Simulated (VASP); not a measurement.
# Yb (Fm-3m) in VASP: further runs

The runs below take Yb through single point, with r2SCAN.

Program: VASP 6.6.1. These are calculated values, not measurements. Logs are shortened: lines on timing, memory, paths and dates and some standing lists are left out, and cuts for length are marked.

## 1. The cell of the first run

Symmetry: Fm-3m, No. 225, cubic system. Conventional cell: a = 5.219 Å, b = 5.219 Å, c = 5.219 Å, α = 90.00°, β = 90.00°, γ = 90.00°. Yb (site symmetry m-3m) has 12 Yb at 3.69 Å within 4.8 Å.

## 2. Single point, r2SCAN

Contents of POSCAR:

```
Yb
1.0
    0.0000000000      2.6096620394      2.6096620394
    2.6096620394      0.0000000000      2.6096620394
    2.6096620394      2.6096620394      0.0000000000
Yb
1
Direct
    0.0000000000      0.0000000000      0.0000000000
```

Contents of INCAR.step1:

```
SYSTEM = Yb
PREC = Accurate ; ENCUT = 520
ISMEAR = 1 ; SIGMA = 0.03
LREAL = .FALSE. ; LASPH = .TRUE.
NELM = 100 ; NBANDS = 18
GGA = PE ; ALGO = Normal
EDIFF = 1E-4 ; LWAVE = .TRUE.
LCHARG = .FALSE.
```

Contents of INCAR.step2:

```
SYSTEM = Yb
PREC = Accurate ; ENCUT = 520
EDIFF = 1E-6 ; ISMEAR = 1
SIGMA = 0.03 ; LREAL = .FALSE.
LASPH = .TRUE. ; NELM = 100
ALGO = Normal ; ISIF = 2
LWAVE = .FALSE. ; LCHARG = .FALSE.
METAGGA = R2SCAN ; LMIXTAU = .TRUE.
NBANDS = 18 ; ISTART = 1
```

Contents of KPOINTS:

```
Automatic mesh
0
G
  10 10 10
  0 0 0
```

Potentials or basis: VASP PAW PBE potentials, release 64 (Yb).

Run with:

```
cat potpaw_PBE.64/Yb/POTCAR > POTCAR
cp INCAR.step1 INCAR
mpirun -np 1 vasp_std > vasp.out
cp INCAR.step2 INCAR
mpirun -np 1 vasp_std > vasp.out
```

OUTCAR:

```text
SYSTEM = Yb
   PREC = Accurate
   ENCUT = 520
   EDIFF = 1E-6
   ISMEAR = 1
   LREAL = .FALSE.
   LASPH = .TRUE.
   NELM = 100
   ISIF = 2
   METAGGA = R2SCAN
   ISTART = 1

 ion  position               nearest neighbor table
   1  0.000  0.000  0.000-

  LATTYP: Found a face centered cubic cell.
 ALAT       =     5.2193240788

  Lattice vectors:

 A1 = (   0.0000000000,   2.6096620394,   2.6096620394)
 A2 = (   2.6096620394,   0.0000000000,   2.6096620394)
 A3 = (   2.6096620394,   2.6096620394,   0.0000000000)

Analysis of symmetry for initial positions (statically):
=====================================================================
 Subroutine PRICEL returns:
 Original cell was already a primitive cell.

 Routine SETGRP: Setting up the symmetry group for a
 face centered cubic supercell.

 Subroutine GETGRP returns: Found 48 space group operations
 (whereof 48 operations were pure point group operations)
 out of a pool of 48 trial point group operations.

The static configuration has the point symmetry O_h .

Analysis of symmetry for dynamics (positions and initial velocities):
=====================================================================
 Subroutine PRICEL returns:
 Original cell was already a primitive cell.

 Routine SETGRP: Setting up the symmetry group for a
 face centered cubic supercell.

 Subroutine GETGRP returns: Found 48 space group operations
 (whereof 48 operations were pure point group operations)
 out of a pool of 48 trial point group operations.

The dynamic configuration has the point symmetry O_h .

 Subroutine INISYM returns: Found 48 space group operations
 (whereof 48 operations are pure point group operations),
 and found     1 'primitive' translations

----------------------------------------------------------------------------------------

                                     Primitive cell

  volume of cell :      35.5454

  direct lattice vectors                    reciprocal lattice vectors
     0.000000000  2.609662039  2.609662039    -0.191595690  0.191595690  0.191595690
     2.609662039  0.000000000  2.609662039     0.191595690 -0.191595690  0.191595690
     2.609662039  2.609662039  0.000000000     0.191595690  0.191595690 -0.191595690

  length of vectors
     3.690619449  3.690619449  3.690619449     0.331853470  0.331853470  0.331853470

  position of ions in fractional coordinates (direct lattice)
     0.000000000  0.000000000  0.000000000

  ion indices of the primitive-cell ions
   primitive index   ion index
                 1           1

----------------------------------------------------------------------------------------

 KPOINTS: Automatic mesh

Automatic generation of k-mesh.
 Grid dimensions read from file:
 generate k-points for:   10   10   10

 Generating k-lattice:

  Cartesian coordinates                     Fractional coordinates (reciprocal lattice)
    -0.019159569  0.019159569  0.019159569     0.100000000  0.000000000  0.000000000
     0.019159569 -0.019159569  0.019159569     0.000000000  0.100000000  0.000000000
     0.019159569  0.019159569 -0.019159569     0.000000000  0.000000000  0.100000000

  Length of vectors
     0.033185347  0.033185347  0.033185347

  Shift w.r.t. Gamma in fractional coordinates (k-lattice)
     0.000000000  0.000000000  0.000000000

 Subroutine IBZKPT returns following result:
 ===========================================

 Found     47 irreducible k-points:

 Following reciprocal coordinates:
            Coordinates               Weight
  0.000000  0.000000  0.000000      1.000000
  0.100000  0.000000  0.000000      8.000000
  0.200000  0.000000  0.000000      8.000000
  0.300000  0.000000  0.000000      8.000000
  0.400000  0.000000  0.000000      8.000000
  0.500000  0.000000  0.000000      4.000000
[... 16 lines left out ...]
  0.300000  0.300000  0.000000      6.000000
  0.400000  0.300000  0.000000     24.000000
 [... further k-points ...]
   k-points           NKPTS =     47   k-points in BZ     NKDIM =     47   number of bands    NBANDS=     18
   number of dos      NEDOS =    301   number of ions     NIONS =      1
   total plane-waves  NPLWV =  21952
   dimension x,y,z NGX =    28 NGY =   28 NGZ =   28
   dimension x,y,z NGXF=    56 NGYF=   56 NGZF=   56
   ions per type =               1
   NGX,Y,Z   is equivalent  to a cutoff of  12.61, 12.61, 12.61 a.u.
   NGXF,Y,Z  is equivalent  to a cutoff of  25.23, 25.23, 25.23 a.u.
 SYSTEM =  Yb
   PREC   = accura    normal or accurate (medium, high low for compatibility)
   ISTART =      1    job   : 0-new  1-cont  2-samecut
   ICHARG =      0    charge: 1-file 2-atom 10-const
   ISPIN  =      1    spin polarized calculation?
   LNONCOLLINEAR =      F non collinear calculations
   LSORBIT =      F    spin-orbit coupling
   LASPH  =      T    aspherical Exc in radial PAW
   ENCUT  =  520.0 eV  38.22 Ry    6.18 a.u.   6.86  6.86  6.86*2*pi/ulx,y,z
   NELM   =    100;   NELMIN=  2; NELMDL=  0     # of ELM steps
   EDIFF  = 0.1E-05   stopping-criterion for ELM
   LREAL  =      F    real-space projection
   EDIFFG = 0.1E-04   stopping-criterion for IOM
   NSW    =      0    number of steps for IOM
   IBRION =     -1    ionic relax: 0-MD 1-quasi-New 2-CG
   NFREE  =      0    steps in history (QN), initial steepest desc. (CG)
   ISIF   =      2    stress and relaxation
   ISYM   =      2    0-nonsym 1-usesym 2-fastsym
   POTIM  = 0.5000    time-step for ionic-motion
   TEBEG  =    0.0;   TEEND  =   0.0 temperature during run
   PSTRESS=    0.0 pullay stress
   NELECT =      24.0000    total number of electrons
   NUPDOWN=      -1.0000    fix difference up-down
   EMIN   =  10.00;   EMAX   =-10.00  energy-range for DOS
   EFERMI =   0.00;   METHOD = LEGACY
   ISMEAR =     1;   SIGMA  =   0.03  broadening in eV -4-tet -1-fermi 0-gaus
   EFERMI_NEDOS =   21; number of points for ismear=-14 and -15
   IALGO  =     38    algorithm
   IMIX   =      4    mixing-type and parameters
     AMIX     =   0.40;   BMIX     =  1.00
     AMIX_MAG =   1.60;   BMIX_MAG =  1.00
  volume/ion in A,a.u.               =      35.55       239.87
  Fermi-wavevector in a.u.,A,eV,Ry     =   1.436209  2.714041 28.064687  2.062696
  Thomas-Fermi vector in A             =   2.555423
   LORBIT       =      0    0 simple, 1 ext, 2 COOP (PROOUT), +10 PAW based schemes
   METAGGA = R2SCAN    functional components
   LHFCALC =     F    Hartree Fock is set to
   AEXX    =    0.0000 exact exchange contribution
   IVDW    =     0    specifies the selected vdW correction
   LEPSILON=     F    determine dielectric tensor
   LRPA    =     F    only Hartree local field effects (RPA)
 non-spin polarized calculation
 Methfessel and Paxton  Order N= 1 SIGMA  =   0.03
  energy-cutoff  :      520.00
  volume of cell :       35.55
 maximum number of plane-waves:       982
   NGX = 13   NGY = 13   NGZ = 13

 number of electron      24.0000014 magnetization

 Free energy of the ion-electron system (eV)
  ---------------------------------------------------
  ext. energy  EPLUGINS =         0.00000000
  ---------------------------------------------------
  free energy    TOTEN  =       -35.53089760 eV

  energy without entropy =      -35.53066887  energy(sigma->0) =      -35.53082136

 E-fermi :   1.5714     XC(G=0): -10.1840

 val. band max:        1.5591590692   @ k =  -0.3000   0.4000   0.2000
 cond. band min:       1.5836214426   @ k =  -0.4000   0.3000   0.0000
 fundamental gap:      0.0244623734
 Fermi energy:         1.5713854980

 k-point     1 :       0.0000    0.0000    0.0000
  band No.  band energies     occupation
      1     -51.7618      2.00000
      2     -23.3182      2.00000
      3     -23.3180      2.00000
      4     -23.3180      2.00000
      5      -3.8272      2.00000
      6       1.1429      2.00000
[... 10 lines left out ...]
     17       6.9814      0.00000
     18      11.4962      0.00000

 k-point     2 :       0.1000    0.0000    0.0000
  band No.  band energies     occupation
      1     -51.7600      2.00000
      2     -23.3533      2.00000
      3     -23.3227      2.00000
      4     -23.3225      2.00000
      5      -3.5848      2.00000
      6       1.1453      2.00000
[... 10 lines left out ...]
     17       6.8328      0.00000
     18      12.0768      0.00000

 k-point     3 :       0.2000    0.0000    0.0000
  band No.  band energies     occupation
      1     -51.7554      2.00000
      2     -23.4443      2.00000
      3     -23.3345      2.00000
      4     -23.3343      2.00000
      5      -2.8968      2.00000
      6       1.1529      2.00000
[... 10 lines left out ...]
     17       6.7350      0.00000
     18      11.7806      0.00000

 k-point     4 :       0.3000    0.0000    0.0000
  band No.  band energies     occupation
      1     -51.7496      2.00000
      2     -23.5543      2.00000
      3     -23.3491      2.00000
      4     -23.3489      2.00000
      5      -1.8886      2.00000
      6       1.1632      2.00000
[... 375 lines left out ...]
      4     -23.3473      2.00000
      5      -1.5147      2.00000
      6       1.1739      2.00000
[... 10 lines left out ...]
     17       8.3330      0.00000
     18      11.5455      0.00000

 k-point    23 :       0.3000    0.3000    0.0000
  band No.  band energies     occupation
      1     -51.7456      2.00000
      2     -23.5429      2.00000
      3     -23.4018      2.00000
      4     -23.4017      2.00000
      5      -1.3006      2.00000
      6       1.1876      2.00000
[... 10 lines left out ...]
     17       7.9551      0.00000
     18      13.2728      0.00000

 k-point    24 :       0.4000    0.3000    0.0000
  band No.  band energies     occupation
      1     -51.7419      2.00000
      2     -23.5893      2.00000
      3     -23.4272      2.00000
      4     -23.4161      2.00000
      5      -0.5200      2.00000
      6       1.1809      2.00000
[... 10 lines left out ...]
     17       8.4400      0.00000
     18      10.9893      0.00000

 [... further k-points ...]

------------------------ aborting loop because EDIFF is reached ----------------------------------------

  FORCE on cell =-STRESS in cart. coord.  units (eV):
  Direction    XX          YY          ZZ          XY          YZ          ZX
  --------------------------------------------------------------------------------------
  -------------------------------------------------------------------------------------
  Total       -0.1281681     -0.1281681     -0.1281681      0.0000000      0.0000000      0.0000000
  in kB       -5.7770733     -5.7770733     -5.7770733      0.0000000      0.0000000      0.0000000
  external PRESSURE =      -5.7770733 kB  Pullay stress =       0.0000000 kB

 VOLUME and BASIS-vectors are now :
 -----------------------------------------------------------------------------
  energy-cutoff  :      520.00
  volume of cell :       35.55
      direct lattice vectors                 reciprocal lattice vectors
     0.000000000  2.609662039  2.609662039    -0.191595690  0.191595690  0.191595690
     2.609662039  0.000000000  2.609662039     0.191595690 -0.191595690  0.191595690
     2.609662039  2.609662039  0.000000000     0.191595690  0.191595690 -0.191595690

 POSITION                                       TOTAL-FORCE (eV/Angst)
 -----------------------------------------------------------------------------------
      0.00000      0.00000      0.00000         0.000000      0.000000      0.000000
 -----------------------------------------------------------------------------------
    total drift:                               -0.000000     -0.000000     -0.000000

  FREE ENERGIE OF THE ION-ELECTRON SYSTEM (eV)
  ---------------------------------------------------
  free  energy   TOTEN  =       -35.5308975981 eV

  energy  without entropy=      -35.5306688743  energy(sigma->0) =      -35.53082136
```

Wall time 2.5 min (1 thread of Intel Xeon 6975P-C (Granite Rapids), shared host); peak memory 0.19 GiB.

What came out:

```
Free energy : -35.5309 eV
Pressure    : -0.6 GPa
```

Levels at points of the mesh, in eV from the Fermi level:
```tsv
k point	band 9	band 10	band 11	band 12	band 13	band 14	band 15	band 16
(0.00, 0.00, 0.00)	-0.35	-0.30	-0.30	-0.30	3.19	3.19	3.19	5.41
(0.50, 0.00, 0.00)	-0.38	-0.30	-0.27	-0.27	0.28	2.92	2.92	6.99
(0.50, 0.50, 0.00)	-0.36	-0.28	-0.28	-0.27	0.17	1.74	7.01	7.46
```

Caveat: the PAW data sets were made with another functional, which shifts forces and pressure a little; spin-orbit coupling is left out, which moves the levels of the heavy elements. Spin polarisation is off, so any magnetic state and its effect on volume and gap are missing.

## 3. Single point, r2SCAN

POSCAR is that of step 2.

Contents of INCAR.step1:

```
PREC = Accurate
ENCUT = 520
ISMEAR = 1
SIGMA = 0.1
LREAL = False
LASPH = True
NELM = 80
NBANDS = 18
GGA = PE
ALGO = Normal
EDIFF = 1E-4
LWAVE = True
LCHARG = False
```

Contents of INCAR.step2:

```
PREC = Accurate
ENCUT = 520
EDIFF = 1E-6
ISMEAR = 1
SIGMA = 0.1
LREAL = False
LASPH = True
NELM = 80
ALGO = Normal
ISIF = 2
LWAVE = False
LCHARG = False
METAGGA = R2SCAN
LMIXTAU = True
NBANDS = 18
ISTART = 1
```

Contents of KPOINTS:

```
Automatic mesh
0
Gamma
  10 10 10
```

Potentials or basis: VASP PAW PBE potentials, release 64 (Yb).

Run with:

```
cat potpaw_PBE.64/Yb/POTCAR > POTCAR
cp INCAR.step1 INCAR
mpirun -np 1 vasp_std > vasp.out
cp INCAR.step2 INCAR
mpirun -np 1 vasp_std > vasp.out
```

Run time: 2.3 min. Hardware: 1 thread of Intel Xeon 6975P-C (Granite Rapids), shared host; peak memory 0.19 GiB.

It converged, with:

```
Free energy : -35.5310 eV
Pressure    : -0.2 GPa
```

Levels at points of the mesh, in eV from the Fermi level:
```csv
k point,band 8,band 9,band 10,band 11,band 12,band 13,band 14,band 15,band 16,band 17
"(0.00, 0.00, 0.00)",-0.35,-0.35,-0.30,-0.30,-0.30,3.19,3.19,3.19,5.41,5.41
"(0.50, 0.00, 0.00)",-0.40,-0.38,-0.30,-0.27,-0.27,0.28,2.91,2.91,6.99,6.99
"(0.50, 0.50, 0.00)",-0.39,-0.36,-0.28,-0.28,-0.26,0.16,1.73,7.01,7.46,7.46
```

Caveat: the PAW data sets were made with another functional, which shifts forces and pressure a little; spin-orbit coupling is left out, which moves the levels of the heavy elements. Spin polarisation is off, so any magnetic state and its effect on volume and gap are missing.

## 4. Single point, r2SCAN, collinear spin, ferromagnetic start

This run uses another cell than the first one, of 35.18 Å³/atom.

Contents of POSCAR:

```
Yb
1.0
    0.0000000000      2.6007719608      2.6007719608
    2.6007719608      0.0000000000      2.6007719608
    2.6007719608      2.6007719608      0.0000000000
Yb
1
Direct
    0.0000000000      0.0000000000      0.0000000000
```

Contents of INCAR.step1:

```
PREC = Accurate ; ENCUT = 520
ISMEAR = -1 ; SIGMA = 0.05
LREAL = F ; LASPH = T
NELM = 150 ; ISPIN = 2
MAGMOM = 1 ; LMAXMIX = 6
NBANDS = 22 ; GGA = PE
ALGO = Normal ; EDIFF = 1E-4
LWAVE = T ; LCHARG = F
```

Contents of INCAR.step2:

```
PREC = Accurate ; ENCUT = 520
EDIFF = 1E-7 ; ISMEAR = -1
SIGMA = 0.05 ; LREAL = F
LASPH = T ; NELM = 150
ALGO = Normal ; ISIF = 2
LWAVE = F ; LCHARG = F
ISPIN = 2 ; MAGMOM = 1
LORBIT = 11 ; LMAXMIX = 6
METAGGA = R2SCAN ; LMIXTAU = T
NBANDS = 22 ; ISTART = 1
```

Contents of KPOINTS:

```
regular mesh
0
Gamma
  17 17 17
```

Run with:

```
cat potpaw_PBE.64/Yb/POTCAR > POTCAR
cp INCAR.step1 INCAR
mpirun -np 1 vasp_std > vasp.out
cp INCAR.step2 INCAR
mpirun -np 1 vasp_std > vasp.out
```

Wall time 81 min (1 thread of Oxide Virtual Turin-like, shared host); peak memory 0.32 GiB.

It converged, with:

- Free energy: -35.5372 eV
- Pressure: -0.3 GPa
- Band gap on the k mesh: zero (filled and empty bands overlap)
- Net moment: 0.00 μB per cell
- Valence electrons inside the program's atomic spheres: Yb 22.00

Levels at points of the mesh, in eV from the Fermi level:
Spin up:
```
           k point  band 9  band 10  band 11  band 12  band 13  band 14  band 15  band 16
(0.00, 0.00, 0.00)   -0.39    -0.33    -0.33    -0.33     3.18     3.18     3.18     5.42
```
Spin down:
```
           k point  band 8  band 9  band 10  band 11  band 12  band 13  band 14  band 15  band 16  band 17
(0.00, 0.00, 0.00)   -0.38   -0.38    -0.33    -0.33    -0.33     3.18     3.18     3.18     5.42     5.42
```

Caveat: the PAW data sets were made with another functional, which shifts forces and pressure a little; spin-orbit coupling is left out, which moves the levels of the heavy elements.

## 5. Overview

```tsv
spin	cell	k mesh	smearing	pressure (GPa)
off	a = 3.691 Å, angles 60.0°, 1 atom	10 × 10 × 10	methfessel-paxton 0.03 eV	-0.6
off	a = 3.691 Å, angles 60.0°, 1 atom	10 × 10 × 10	methfessel-paxton 0.1 eV	-0.2
collinear, ferromagnetic start	a = 3.678 Å, angles 60.0°, 1 atom	17 × 17 × 17	fermi-dirac 0.05 eV	-0.3
```

Alike in all rows: task single point; level r2SCAN; potentials or basis VASP PAW PBE potentials, release 64 (Yb); cutoff (eV) 520.

Caveats: the PAW data sets were made with another functional, which shifts forces and pressure a little; spin-orbit coupling is left out, which moves the levels of the heavy elements.

Absolute energies hang on the potentials; compare differences alone.

The gap in the log of VASP goes by the Fermi energy; the results here count the filled bands.